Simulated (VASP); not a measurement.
**TePdO: single point with PBE**

TePdO, a slab with vacuum:

```
CELL_PARAMETERS angstrom
3.25587 0.00000 0.00000
-1.62794 2.81967 0.00000
0.00000 0.00000 30.03516
ATOMIC_POSITIONS crystal
Pd 0.33333 0.66667 0.31371
O 0.66667 0.33333 0.34396
Te 0.66667 0.33333 0.24127
```

| Item | Value |
| --- | --- |
| Program | VASP 6.6.1 |
| Task | single point |
| Functional | PBE |
| Potentials or basis | VASP PAW PBE potentials, release 64 (Pd, O, Te) |
| Cutoff | 520 eV |
| k mesh | 6 × 6 × 1 |
| Occupations | fermi-dirac, width 0.2 eV |
| Spin | no spin polarisation |

```yaml
Largest_force: 0.424 eV/Å
Band_gap_on_the_k_mesh: zero (bands 11 and 12 overlap by 1.00 eV)
```

Forces on the atoms (eV/Å):
```
Pd   0.000  0.000 -0.148
O    0.000  0.000  0.424
Te   0.000  0.000 -0.275
```

Levels at points of the mesh, in eV from the Fermi level:
| k point | band 8 | band 9 | band 10 | band 11 | band 12 | band 13 | band 14 | band 15 |
| --- | --- | --- | --- | --- | --- | --- | --- | --- |
| (0.00, 0.00, 0.00) | -2.89 | -0.38 | 0.62 | 0.62 | 2.74 | 3.25 | 3.25 | 4.17 |
| (0.50, 0.00, 0.00) | -2.47 | -2.13 | -1.13 | -0.67 | 0.07 | 1.28 | 3.67 | 5.74 |

Wall time 72 s on 1 thread of Intel Xeon 8481C, with other jobs on the host, peak memory 0.37 GiB.

Caveat: the k points lie up to 0.37 Å⁻¹ apart, too coarse for converged energies and pressures of a metal; spin-orbit coupling is left out, which moves the levels of the heavy elements.
